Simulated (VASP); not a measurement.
# MnSb (P6_3/mmc) in VASP: notebook

Aim: see how the results for MnSb move with the level of theory and the settings. Levels: LDA, PBEsol. Tasks: single point.

All numbers are computed with VASP 6.6.1; they aren't measurements. Logs are shortened: lines on timing, memory, paths and dates and some standing lists are left out, and cuts for length are marked.

### 1 The cell of the first run

Symmetry: P6_3/mmc, No. 194, hexagonal system. The conventional cell has a = 4.150 Å, b = 4.150 Å, c = 5.780 Å, α = 90.00°, β = 90.00°, γ = 120.00°. Within 3.8 Å of Sb (site symmetry -6m2) lie 6 Mn at 2.80 Å and 6 Sb at 3.75 Å. Within 3.7 Å of Mn (site symmetry -3m) lie 6 Sb at 2.80 Å and 2 Mn at 2.89 Å.

### 2 Single point, LDA, collinear spin, ferromagnetic start

The input, INCAR:

```
  ALGO = Normal
  EDIFF = 1E-6
  ENCUT = 680
  GGA = CA
  GGA_COMPAT = F
  ISIF = 2
  ISMEAR = -1
  ISPIN = 2
  LASPH = T
  LCHARG = F
  LMAXMIX = 4
  LORBIT = 11
  LREAL = F
  LWAVE = F
  MAGMOM = 0 0 4 4
  NBANDS = 42
  NELM = 200
  PREC = Accurate
  SIGMA = 0.05
```

The input, KPOINTS:

```
k-points
0
Gamma
  7 7 5
```

The input, POSCAR:

```
MnSb
1.0
    4.1500000000      0.0000000000      0.0000000000
   -2.0750000000      3.5940054257      0.0000000000
    0.0000000000      0.0000000000      5.7800000000
Sb Mn
2 2
Direct
    0.6666666667      0.3333333333      0.7500000000
    0.3333333333      0.6666666667      0.2500000000
    0.0000000000      0.0000000000      0.5000000000
    0.0000000000      0.0000000000      0.0000000000
```

Potentials or basis: VASP PAW LDA potentials, release 64 (Sb_d_GW, Mn_sv).

The run is started by

```sh
cat potpaw_LDA.64/Sb_d_GW/POTCAR potpaw_LDA.64/Mn_sv/POTCAR > POTCAR
mpirun -np 1 vasp_std > vasp.out
```

OUTCAR:

```text
EDIFF = 1E-6
   ENCUT = 680
   GGA = CA
   ISIF = 2
   ISMEAR = -1
   ISPIN = 2
   LASPH = T
   LORBIT = 11
   LREAL = F
   NELM = 200
   PREC = Accurate

 ion  position               nearest neighbor table
   1  0.667  0.333  0.750-   3 2.80   4 2.80   3 2.80   4 2.80   3 2.80   4 2.80
   2  0.333  0.667  0.250-   3 2.80   4 2.80   3 2.80   4 2.80   3 2.80   4 2.80
   3  0.000  0.000  0.500-   1 2.80   2 2.80   2 2.80   1 2.80   1 2.80   2 2.80
   4  0.000  0.000  0.000-   1 2.80   2 2.80   2 2.80   1 2.80   1 2.80   2 2.80

  LATTYP: Found a hexagonal cell.
 ALAT       =     4.1500000000
 C/A-ratio  =     1.3927710843

  Lattice vectors:

 A1 = (   4.1500000000,   0.0000000000,   0.0000000000)
 A2 = (  -2.0750000000,   3.5940054257,   0.0000000000)
 A3 = (   0.0000000000,   0.0000000000,   5.7800000000)

Analysis of symmetry for initial positions (statically):
=====================================================================
 Subroutine PRICEL returns:
 Original cell was already a primitive cell.

 Routine SETGRP: Setting up the symmetry group for a
 hexagonal supercell.

 Subroutine GETGRP returns: Found 24 space group operations
 (whereof 12 operations were pure point group operations)
 out of a pool of 24 trial point group operations.

The static configuration has the point symmetry D_3d.
 The point group associated with its full space group is D_6h.

Analysis of symmetry for dynamics (positions and initial velocities):
=====================================================================
 Subroutine PRICEL returns:
 Original cell was already a primitive cell.

 Routine SETGRP: Setting up the symmetry group for a
 hexagonal supercell.

 Subroutine GETGRP returns: Found 24 space group operations
 (whereof 12 operations were pure point group operations)
 out of a pool of 24 trial point group operations.

The dynamic configuration has the point symmetry D_3d.
 The point group associated with its full space group is D_6h.

Analysis of structural, dynamic, and magnetic symmetry:
=====================================================================
 Subroutine PRICEL returns:
 Original cell was already a primitive cell.

 Routine SETGRP: Setting up the symmetry group for a
 hexagonal supercell.

 Subroutine GETGRP returns: Found 24 space group operations
 (whereof 12 operations were pure point group operations)
 out of a pool of 24 trial point group operations.

The overall configuration has the point symmetry D_3d.
 The point group associated with its full space group is D_6h.

 Subroutine INISYM returns: Found 24 space group operations
 (whereof 12 operations are pure point group operations),
 and found     1 'primitive' translations

----------------------------------------------------------------------------------------

                                     Primitive cell

  volume of cell :      86.2094

  direct lattice vectors                    reciprocal lattice vectors
     4.150000000  0.000000000  0.000000000     0.240963855  0.139120547  0.000000000
    -2.075000000  3.594005426  0.000000000     0.000000000  0.278241094  0.000000000
     0.000000000  0.000000000  5.780000000     0.000000000  0.000000000  0.173010381

  length of vectors
     4.150000000  4.150000000  5.780000000     0.278241094  0.278241094  0.173010381

  position of ions in fractional coordinates (direct lattice)
     0.666666667  0.333333333  0.750000000
     0.333333333  0.666666667  0.250000000
     0.000000000  0.000000000  0.500000000
     0.000000000  0.000000000  0.000000000

  ion indices of the primitive-cell ions
   primitive index   ion index
                 1           1
                 2           2
                 3           3
                 4           4

----------------------------------------------------------------------------------------

 KPOINTS: k-points

Automatic generation of k-mesh.
 Grid dimensions read from file:
 generate k-points for:    7    7    5

 Generating k-lattice:

  Cartesian coordinates                     Fractional coordinates (reciprocal lattice)
     0.034423408  0.019874364  0.000000000     0.142857143  0.000000000  0.000000000
     0.000000000  0.039748728  0.000000000     0.000000000  0.142857143  0.000000000
     0.000000000  0.000000000  0.034602076     0.000000000  0.000000000  0.200000000

  Length of vectors
     0.039748728  0.039748728  0.034602076

  Shift w.r.t. Gamma in fractional coordinates (k-lattice)
     0.000000000  0.000000000  0.000000000

 Subroutine IBZKPT returns following result:
 ===========================================

 Found     24 irreducible k-points:

 Following reciprocal coordinates:
            Coordinates               Weight
  0.000000  0.000000  0.000000      1.000000
  0.142857  0.000000  0.000000      6.000000
  0.285714  0.000000  0.000000      6.000000
  0.428571 -0.000000  0.000000      6.000000
  0.142857  0.142857  0.000000      6.000000
  0.285714  0.142857  0.000000     12.000000
[... 16 lines left out ...]
  0.428571  0.142857  0.400000     12.000000
  0.285714  0.285714  0.400000     12.000000
   k-points           NKPTS =     24   k-points in BZ     NKDIM =     24   number of bands    NBANDS=     42
   number of dos      NEDOS =    301   number of ions     NIONS =      4
   total plane-waves  NPLWV =  64800
   dimension x,y,z NGX =    36 NGY =   36 NGZ =   50
   dimension x,y,z NGXF=    72 NGYF=   72 NGZF=  100
   ions per type =               2   2
   NGX,Y,Z   is equivalent  to a cutoff of  14.42, 14.42, 14.38 a.u.
   NGXF,Y,Z  is equivalent  to a cutoff of  28.84, 28.84, 28.76 a.u.
 SYSTEM =  unknown system
   PREC   = accura    normal or accurate (medium, high low for compatibility)
   ISTART =      0    job   : 0-new  1-cont  2-samecut
   ICHARG =      2    charge: 1-file 2-atom 10-const
   ISPIN  =      2    spin polarized calculation?
   LNONCOLLINEAR =      F non collinear calculations
   LSORBIT =      F    spin-orbit coupling
   LASPH  =      T    aspherical Exc in radial PAW
   ENCUT  =  680.0 eV  49.98 Ry    7.07 a.u.   8.82  8.82 12.29*2*pi/ulx,y,z
   NELM   =    200;   NELMIN=  2; NELMDL= -5     # of ELM steps
   EDIFF  = 0.1E-05   stopping-criterion for ELM
   LREAL  =      F    real-space projection
   EDIFFG = 0.1E-04   stopping-criterion for IOM
   NSW    =      0    number of steps for IOM
   IBRION =     -1    ionic relax: 0-MD 1-quasi-New 2-CG
   NFREE  =      0    steps in history (QN), initial steepest desc. (CG)
   ISIF   =      2    stress and relaxation
   ISYM   =      2    0-nonsym 1-usesym 2-fastsym
   POTIM  = 0.5000    time-step for ionic-motion
   TEBEG  =    0.0;   TEEND  =   0.0 temperature during run
   PSTRESS=    0.0 pullay stress
   NELECT =      60.0000    total number of electrons
   NUPDOWN=      -1.0000    fix difference up-down
   EMIN   =  10.00;   EMAX   =-10.00  energy-range for DOS
   EFERMI =   0.00;   METHOD = LEGACY
   ISMEAR =    -1;   SIGMA  =   0.05  broadening in eV -4-tet -1-fermi 0-gaus
   EFERMI_NEDOS =   21; number of points for ismear=-14 and -15
   IALGO  =     38    algorithm
   IMIX   =      4    mixing-type and parameters
     AMIX     =   0.40;   BMIX     =  1.00
     AMIX_MAG =   1.60;   BMIX_MAG =  1.00
  volume/ion in A,a.u.               =      21.55       145.44
  Fermi-wavevector in a.u.,A,eV,Ry     =   1.450798  2.741611 28.637755  2.104816
  Thomas-Fermi vector in A             =   2.568369
   LORBIT       =     11    0 simple, 1 ext, 2 COOP (PROOUT), +10 PAW based schemes
   GGA     = CA    functional components
   LHFCALC =     F    Hartree Fock is set to
   AEXX    =    0.0000 exact exchange contribution
   IVDW    =     0    specifies the selected vdW correction
   LEPSILON=     F    determine dielectric tensor
   LRPA    =     F    only Hartree local field effects (RPA)
 spin polarized calculation
  energy-cutoff  :      680.00
  volume of cell :       86.21
 maximum number of plane-waves:      3493
 NGX is ok and might be reduce to    36

 number of electron      59.9999978 magnetization       6.3953599

 Free energy of the ion-electron system (eV)
  ---------------------------------------------------
  ext. energy  EPLUGINS =         0.00000000
  ---------------------------------------------------
  free energy    TOTEN  =       -28.84023276 eV

  energy without entropy =      -28.81878881  energy(sigma->0) =      -28.82951078

 E-fermi :   6.8489     XC(G=0): -11.1847

 val. band max:        6.8459879504   @ k =   0.2857   0.1429   0.4000
 cond. band min:       6.8678474552   @ k =   0.4286   0.1429   0.4000
 fundamental gap:      0.0218595048
 Fermi energy:         6.8489400987

 spin component 1

 k-point     1 :       0.0000    0.0000    0.0000
  band No.  band energies     occupation
      1     -73.0137      1.00000
      2     -73.0063      1.00000
      3     -42.3299      1.00000
      4     -42.3299      1.00000
      5     -42.3219      1.00000
      6     -42.3219      1.00000
[... 1069 lines left out ...]
     41      14.4989      0.00000
     42      15.2718      0.00000
 Fermi energy:         6.8489400987

 spin component 2

 k-point     1 :       0.0000    0.0000    0.0000
  band No.  band energies     occupation
      1     -69.8133      1.00000
      2     -69.8049      1.00000
      3     -39.1784      1.00000
      4     -39.1784      1.00000
      5     -39.1687      1.00000
      6     -39.1687      1.00000
[... 1069 lines left out ...]
     41      14.9171      0.00000
     42      15.2758      0.00000

------------------------ aborting loop because EDIFF is reached ----------------------------------------

  FORCE on cell =-STRESS in cart. coord.  units (eV):
  Direction    XX          YY          ZZ          XY          YZ          ZX
  --------------------------------------------------------------------------------------
  -------------------------------------------------------------------------------------
  Total       -5.9227554     -5.9227554     -6.5939236      0.0000000      0.0000000      0.0000000
  in kB     -110.0727253   -110.0727253   -122.5461938      0.0000000      0.0000000      0.0000000
  external PRESSURE =    -114.2305482 kB  Pullay stress =       0.0000000 kB

 VOLUME and BASIS-vectors are now :
 -----------------------------------------------------------------------------
  energy-cutoff  :      680.00
  volume of cell :       86.21
      direct lattice vectors                 reciprocal lattice vectors
     4.150000000  0.000000000  0.000000000     0.240963855  0.139120547  0.000000000
    -2.075000000  3.594005426  0.000000000     0.000000000  0.278241094  0.000000000
     0.000000000  0.000000000  5.780000000     0.000000000  0.000000000  0.173010381

 POSITION                                       TOTAL-FORCE (eV/Angst)
 -----------------------------------------------------------------------------------
      2.07500      1.19800      4.33500         0.000000      0.000000      0.000000
     -0.00000      2.39600      1.44500        -0.000000      0.000000      0.000000
      0.00000      0.00000      2.89000        -0.000000      0.000000      0.000000
      0.00000      0.00000      0.00000         0.000000      0.000000      0.000000
 -----------------------------------------------------------------------------------
    total drift:                               -0.000000     -0.000000     -0.000000

  FREE ENERGIE OF THE ION-ELECTRON SYSTEM (eV)
  ---------------------------------------------------
  free  energy   TOTEN  =       -28.8402327591 eV

  energy  without entropy=      -28.8187888077  energy(sigma->0) =      -28.82951078

 total charge

# of ion       s       p       d       f       tot
--------------------------------------------------
    1        1.258   1.485  10.010   0.013  12.765
    2        1.258   1.485  10.010   0.013  12.765
    3        2.162   6.017   4.720   0.000  12.900
    4        2.162   6.017   4.720   0.000  12.900
--------------------------------------------------
tot          6.840  15.003  29.460   0.026  51.329

 magnetization (x)

# of ion       s       p       d       f       tot
--------------------------------------------------
    1        0.014  -0.140   0.013   0.005  -0.108
    2        0.014  -0.140   0.013   0.005  -0.108
    3        0.021   0.010   3.013   0.000   3.044
    4        0.021   0.010   3.013   0.000   3.044
--------------------------------------------------
tot          0.070  -0.258   6.051   0.010   5.872
```

Run time: 5.4 min. Hardware: 1 thread of Intel Xeon Platinum 8488C (Sapphire Rapids), shared host; peak memory 0.35 GiB.

Results:

```yaml
Free_energy: -28.8402 eV
Pressure: -11.4 GPa
Net_moment: 6.40 μB per cell
Site_moments: Sb -0.11; Mn +3.04 μB
Valence_electrons_inside_the_program's_atomic_spheres: Sb 12.77; Mn 12.90
```

Levels at points of the mesh, in eV from the Fermi level:
Spin up:
```
           k point  band 29  band 30  band 31  band 32  band 33  band 34  band 35  band 36  band 37  band 38
(0.00, 0.00, 0.00)    -1.55    -1.55    -0.23     0.49     0.49     2.35     2.35     2.54     3.05     4.34
```
Spin down:
```tsv
k point	band 25	band 26	band 27	band 28	band 29	band 30
(0.00, 0.00, 0.00)	-0.19	-0.19	0.17	0.17	0.64	0.64
```

Caveat: the cell stands under tension; spin-orbit coupling is left out, which moves the levels of the heavy elements; the run started ferromagnetic, and an antiferromagnetic order may lie lower in energy.

### 3 Single point, PBEsol, collinear spin, ferromagnetic start

The input, INCAR:

```
SYSTEM = MnSb
  ALGO = Normal
  EDIFF = 1E-6
  ENCUT = 680
  GGA = PS
  GGA_COMPAT = .False.
  ISIF = 2
  ISMEAR = -1
  ISPIN = 2
  LASPH = .True.
  LCHARG = .False.
  LMAXMIX = 4
  LORBIT = 11
  LREAL = .False.
  LWAVE = .False.
  MAGMOM = 0 0 8 8
  NBANDS = 42
  NELM = 200
  NUPDOWN = 16.0
  PREC = Accurate
  SIGMA = 0.05
```

The input, KPOINTS:

```
k-points
0
Gamma
  6 6 4
  0 0 0
```

POSCAR is that of step 2.

Potentials or basis: VASP PAW PBE potentials, release 64 (Sb_d_GW, Mn_sv).

The run is started by

```sh
cat potpaw_PBE.64/Sb_d_GW/POTCAR potpaw_PBE.64/Mn_sv/POTCAR > POTCAR
mpirun -np 1 vasp_std > vasp.out
```

It took 6 min on 1 thread of Intel Xeon Platinum 8375C at 2.90GHz (Ice Lake), shared host; peak memory 0.39 GiB.

Results (log left out):

```yaml
Free_energy: -12.2177 eV
Pressure: 39.4 GPa
Net_moment: 16.00 μB per cell
Site_moments: Sb +1.17; Mn +4.57 μB
Valence_electrons_inside_the_program's_atomic_spheres: Sb 12.87; Mn 12.81
```

Stress tensor (GPa, compression positive):
```
39.20  0.00  0.00
 0.00 39.20  0.00
 0.00  0.00 39.79
```

Caveat: the cell stands under pressure; the PAW data sets were made with another functional, which shifts forces and pressure a little; spin-orbit coupling is left out, which moves the levels of the heavy elements; the total moment is fixed, so each spin has its own Fermi level and the state may be an excited one; the run started ferromagnetic, and an antiferromagnetic order may lie lower in energy.

[end of part 1 of 2]
